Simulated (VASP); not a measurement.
# SnO2 in VASP: notebook, part 2 of 2

VASP 6.6.1. Earlier steps stand in the parts before.

## (3) Single point, PBE

Input file INCAR:

```
  ALGO = Normal
  EDIFF = 1E-6
  ENCUT = 520
  GGA = PE
  ISIF = 2
  ISMEAR = 0
  LASPH = True
  LCHARG = True
  LELF = True
  LREAL = False
  LVHAR = True
  LWAVE = False
  NBANDS = 35
  NELM = 60
  PREC = Accurate
  SIGMA = 0.05
```

Input file KPOINTS:

```
k-points
0
Gamma
  6 6 8
```

Input file POSCAR:

```
SnO2
1.0
    4.8539386023      0.0000000000      0.0000000000
    0.0000000000      4.8539523402      0.0000000000
    0.0000000000      0.0000000000      3.2031140837
Sn O
2 4
Direct
    0.5000000000      0.5000000000      0.5000000000
    0.0000000000      0.0000000000      0.0000000000
    0.3358655675      0.3359234599      0.0000000000
    0.8358655675      0.1640765401      0.5000000000
    0.1641344325      0.8359234599      0.5000000000
    0.6641344325      0.6640765401      0.0000000000
```

Potentials or basis: VASP PAW PBE potentials, release 64 (Sn_d, O).

Command:

```
cat potpaw_PBE.64/Sn_d/POTCAR potpaw_PBE.64/O/POTCAR > POTCAR
mpirun -np 1 vasp_std > vasp.out
```

Wall time 57 s (1 thread of Intel Xeon 6975P-C (Granite Rapids), shared host); peak memory 0.29 GiB.

Results (log left out):

```yaml
Free_energy: -35.3500 eV
Pressure: 18.4 GPa
Largest_force: 5.236 eV/Å
Band_gap_on_the_k_mesh: 1.31 eV
```

Forces on the atoms (eV/Å):
```
Sn   0.000  0.000  0.000
Sn   0.000  0.000  0.000
O   -3.703 -3.702  0.000
O   -3.703  3.702  0.000
O    3.703 -3.702  0.000
O    3.703  3.702  0.000
```

Stress tensor (GPa, compression positive):
```
13.95  0.00  0.00
 0.00 13.93  0.00
 0.00  0.00 27.40
```

Levels at points of the mesh, in eV from the valence-band top:
```csv
k point,band 22,band 23,band 24,band 25,band 26,band 27,band 28,band 29,band 30,band 31
"(0.00, 0.00, 0.00)",-0.95,-0.95,-0.46,-0.46,0.00,1.31,4.96,6.64,6.64,10.40
"(0.50, 0.00, 0.00)",-1.21,-0.94,-0.94,-0.73,-0.73,4.02,4.02,6.70,6.70,9.49
"(0.00, 0.50, 0.00)",-1.21,-0.94,-0.94,-0.73,-0.73,4.02,4.02,6.70,6.70,9.49
"(0.50, 0.50, 0.00)",-1.00,-0.84,-0.84,-0.74,-0.74,3.84,3.84,6.96,6.96,9.77
"(0.00, 0.00, 0.50)",-1.41,-1.33,-1.33,-1.32,-1.32,6.77,6.77,8.60,8.60,9.39
"(0.50, 0.00, 0.50)",-1.65,-0.96,-0.96,-0.17,-0.17,7.06,7.06,7.07,7.07,10.06
"(0.00, 0.50, 0.50)",-1.65,-0.96,-0.96,-0.17,-0.17,7.06,7.06,7.07,7.07,10.06
"(0.50, 0.50, 0.50)",-1.35,-1.32,-1.32,-0.74,-0.74,6.23,6.23,7.56,7.56,10.41
```

Caveat: the cell differs from its parent crystal (atoms shifted along a free coordinate, c/a of the conventional cell at fixed volume 0.6599); the stress differs along the axes, from 14 to 27 GPa; spin-orbit coupling is left out, which moves the levels of the heavy elements; forces of over 1 eV/Å act on the atoms, so gaps and moduli don't describe the material at rest.

## (4) Single point, PBE (12.58 Å³/atom, c/a of the conventional cell at fixed volume 0.6814)

Input file INCAR:

```
SYSTEM = SnO2
PREC = Accurate
ENCUT = 520
EDIFF = 1E-6
ISMEAR = 0
SIGMA = 0.05
LREAL = .FALSE.
LASPH = .TRUE.
NELM = 80
ALGO = Normal
ISIF = 2
LWAVE = .FALSE.
LCHARG = .TRUE.
GGA = PE
LELF = .TRUE.
LVHAR = .TRUE.
NBANDS = 35
```

Input file KPOINTS:

```
Automatic mesh
0
G
  6 6 8
  0 0 0
```

Input file POSCAR:

```
SnO2
1.0
    4.8023404495      0.0000000000      0.0000000000
    0.0000000000      4.8023540414      0.0000000000
    0.0000000000      0.0000000000      3.2723147823
Sn O
2 4
Direct
    0.5000000000      0.5000000000      0.5000000000
    0.0000000000      0.0000000000      0.0000000000
    0.3065724418      0.3066303342      0.0000000000
    0.8065724418      0.1933696658      0.5000000000
    0.1934275582      0.8066303342      0.5000000000
    0.6934275582      0.6933696658      0.0000000000
```

Command:

```
cat potpaw_PBE.64/Sn_d/POTCAR potpaw_PBE.64/O/POTCAR > POTCAR
mpirun -np 1 vasp_std > vasp.out
```

It took 60 s on 1 thread of Intel Xeon 6975P-C (Granite Rapids), shared host; peak memory 0.29 GiB.

Results (log left out):

| Quantity | Value |
| --- | --- |
| Free energy | -37.3048 eV |
| Pressure | 0.1 GPa |
| Largest force | 0.014 eV/Å |
| Band gap on the k mesh | 0.61 eV |

Forces on the atoms (eV/Å):
```
Sn   0.000  0.000  0.000
Sn   0.000  0.000  0.000
O    0.010  0.010  0.000
O    0.010 -0.010  0.000
O   -0.010  0.010  0.000
O   -0.010 -0.010  0.000
```

Stress tensor (GPa, compression positive):
```
 0.98  0.00  0.00
 0.00  0.99  0.00
 0.00  0.00 -1.82
```

Levels at points of the mesh, in eV from the valence-band top:
| k point | band 24 | band 25 | band 26 | band 27 | band 28 | band 29 |
| --- | --- | --- | --- | --- | --- | --- |
| (0.00, 0.00, 0.00) | -0.72 | -0.72 | 0.00 | 0.61 | 5.56 | 5.96 |
| (0.50, 0.00, 0.00) | -1.23 | -0.59 | -0.59 | 3.86 | 3.86 | 6.69 |
| (0.00, 0.50, 0.00) | -1.23 | -0.59 | -0.59 | 3.86 | 3.86 | 6.69 |
| (0.50, 0.50, 0.00) | -1.36 | -0.82 | -0.82 | 4.22 | 4.22 | 7.08 |
| (0.00, 0.00, 0.50) | -1.53 | -1.18 | -1.18 | 5.56 | 5.56 | 9.40 |
| (0.50, 0.00, 0.50) | -1.00 | -0.72 | -0.72 | 5.84 | 5.84 | 7.68 |
| (0.00, 0.50, 0.50) | -1.00 | -0.72 | -0.72 | 5.84 | 5.84 | 7.68 |
| (0.50, 0.50, 0.50) | -0.90 | -0.76 | -0.76 | 4.35 | 4.35 | 8.62 |

Caveat: the cell differs from its parent crystal (c/a of the conventional cell at fixed volume 0.6814); semilocal functionals underestimate gaps, and a narrow one can read as zero; spin-orbit coupling is left out, which moves the levels of the heavy elements.

## (5) Single point, PBE

Input file INCAR:

```
SYSTEM = SnO2
ALGO = Normal
EDIFF = 1E-7
ENCUT = 520
GGA = PE
ISIF = 2
ISMEAR = 0
LASPH = .True.
LCHARG = .False.
LREAL = .False.
LWAVE = .False.
NBANDS = 35
NELM = 80
PREC = Accurate
SIGMA = 0.05
```

Input file KPOINTS:

```
k-points
0
Gamma
  6 6 8
  0 0 0
```

Input file POSCAR:

```
SnO2
1.0
    4.8804606745      0.0000000000      0.0000000000
    0.0000000000      4.8804744875      0.0000000000
    0.0000000000      0.0000000000      3.1683950699
Sn O
2 4
Direct
    0.5000000000      0.5000000000      0.5000000000
    0.0000000000      0.0000000000      0.0000000000
    0.3285422861      0.3286001785      0.0000000000
    0.8285422861      0.1713998215      0.5000000000
    0.1714577139      0.8286001785      0.5000000000
    0.6714577139      0.6713998215      0.0000000000
```

Command:

```
cat potpaw_PBE.64/Sn_d/POTCAR potpaw_PBE.64/O/POTCAR > POTCAR
mpirun -np 1 vasp_std > vasp.out
```

Wall time 65 s (1 thread of Intel Xeon 6975P-C (Granite Rapids), shared host); peak memory 0.29 GiB.

The run converged. Its results:

```
Free energy            : -36.1815 eV
Pressure               : 14.1 GPa
Largest force          : 3.737 eV/Å
Band gap on the k mesh : 1.36 eV
```

Forces in eV/Å, atoms in the order of the input:
```
Sn   0.000  0.000  0.000
Sn   0.000  0.000  0.000
O   -2.643 -2.642  0.000
O   -2.643  2.642  0.000
O    2.643 -2.642  0.000
O    2.643  2.642  0.000
```

Stress tensor (GPa, compression positive):
```
 9.53  0.00  0.00
 0.00  9.52  0.00
 0.00  0.00 23.26
```

Levels at points of the mesh, in eV from the valence-band top:
| k point | band 23 | band 24 | band 25 | band 26 | band 27 | band 28 | band 29 | band 30 |
| --- | --- | --- | --- | --- | --- | --- | --- | --- |
| (0.00, 0.00, 0.00) | -0.97 | -0.61 | -0.61 | 0.00 | 1.36 | 5.41 | 6.67 | 6.67 |
| (0.50, 0.00, 0.00) | -0.96 | -0.96 | -0.72 | -0.72 | 4.12 | 4.12 | 6.90 | 6.90 |
| (0.00, 0.50, 0.00) | -0.96 | -0.96 | -0.73 | -0.73 | 4.12 | 4.12 | 6.91 | 6.91 |
| (0.50, 0.50, 0.00) | -1.02 | -1.02 | -0.80 | -0.80 | 4.13 | 4.13 | 7.16 | 7.16 |
| (0.00, 0.00, 0.50) | -1.36 | -1.36 | -1.31 | -1.31 | 6.54 | 6.54 | 8.94 | 8.94 |
| (0.50, 0.00, 0.50) | -0.98 | -0.98 | -0.42 | -0.42 | 6.79 | 6.79 | 7.27 | 7.27 |
| (0.00, 0.50, 0.50) | -0.98 | -0.98 | -0.42 | -0.42 | 6.79 | 6.79 | 7.27 | 7.27 |
| (0.50, 0.50, 0.50) | -1.20 | -1.20 | -0.77 | -0.77 | 5.83 | 5.83 | 7.82 | 7.82 |

Caveat: the cell differs from its parent crystal (atoms shifted along a free coordinate, c/a of the conventional cell at fixed volume 0.6492); the stress differs along the axes, from 10 to 23 GPa; spin-orbit coupling is left out, which moves the levels of the heavy elements; forces of over 1 eV/Å act on the atoms, so gaps and moduli don't describe the material at rest.

## (6) Summary

| cell | gap on the mesh (eV) | pressure (GPa) | largest force (eV/Å) |
| --- | --- | --- | --- |
| a = 4.964, b = 4.964, c = 3.063 Å, 6 atoms, atomic positions A | 0.11 | 2.9 | 3.19 |
| a = 4.854, b = 4.854, c = 3.203 Å, 6 atoms, atomic positions B | 1.31 | 18.4 | 5.24 |
| a = 4.802, b = 4.802, c = 3.272 Å, 6 atoms, atomic positions C | 0.61 | 0.1 | 0.01 |
| a = 4.880, b = 4.880, c = 3.168 Å, 6 atoms, atomic positions D | 1.36 | 14.1 | 3.74 |

Alike in all rows: task single point; level PBE; potentials or basis VASP PAW PBE potentials, release 64 (Sn_d, O); no spin polarisation; k mesh 6 × 6 × 8; cutoff (eV) 520; smearing gaussian 0.05 eV.

Caveats: spin-orbit coupling is left out, which moves the levels of the heavy elements; forces of over 1 eV/Å act on the atoms, so gaps and moduli don't describe the material at rest (at least some runs); semilocal functionals underestimate gaps, and a narrow one can read as zero (at least some runs); the stress differs along the axes, from -1 to 11 GPa (at least some runs); the stress differs along the axes, from 14 to 27 GPa (at least some runs); the stress differs along the axes, from 10 to 23 GPa (at least some runs).

Total energies depend on the potentials used, so only differences within one code and one set of settings carry meaning.
